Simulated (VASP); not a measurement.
Input of a VASP 6.6.1 run:

File INCAR:

```
ALGO     = Normal         # electronic algorithm
DIPOL    = 0.5 0.5 0.716
EDIFF    = 1E-6           # SCF threshold, eV
ENCUT    = 400            # plane-wave cutoff, eV
GGA      = PE             # functional
GGA_COMPAT= F            
IDIPOL   = 3            
ISIF     = 2              # what is computed and relaxed
ISMEAR   = 1              # smearing method
LASPH    = T              # aspherical terms in the spheres
LCHARG   = T              # write CHGCAR
LDIPOL   = T            
LELF     = T              # ELF
LREAL    = F              # projectors in reciprocal space
LVACPOTAV= T            
LVHAR    = T            
LWAVE    = F              # write WAVECAR
NBANDS   = 36             # bands
NELM     = 120            # most SCF steps
NELMDL   = -8           
PREC     = Accurate       # precision mode
SIGMA    = 0.1            # smearing width, eV
```

File KPOINTS:

```
k-points
0
Gamma
  10 10 1
```

The input POSCAR:

```
Mo
1.0
    3.2492474845      0.0000000000      0.0000000000
    0.0000000000      3.2492474845      0.0000000000
    0.0000000000      0.0000000000     30.3124573001
Mo
4
Direct
    0.0000000000      0.0000000000      0.6431527577
    0.5000000000      0.5000000000      0.6891733772
    1.0000000000      0.0000000000      0.7448644448
    0.5000000000      0.5000000000      0.7871401612
```

Potentials or basis: VASP PAW PBE potentials, release 64 (Mo_sv).

Command:

```console
$ cat potpaw_PBE.64/Mo_sv/POTCAR > POTCAR
$ mpirun -np 1 vasp_std > vasp.out
```

Estimate the largest force.

1.175 eV/Å.

Estimate the band gap on the k mesh.

zero (bands 28 and 29 overlap by 1.41 eV).

Forces on the atoms (eV/Å):
```
Mo   0.000  0.000  1.175
Mo   0.000  0.000 -1.121
Mo   0.000  0.000 -0.016
Mo   0.000  0.000 -0.038
```

Timing: the PBE single point behind this (4 atoms in its input) took 5.3 min on one MPI rank of Intel Xeon 8481C. The host was shared, so the time is rough.
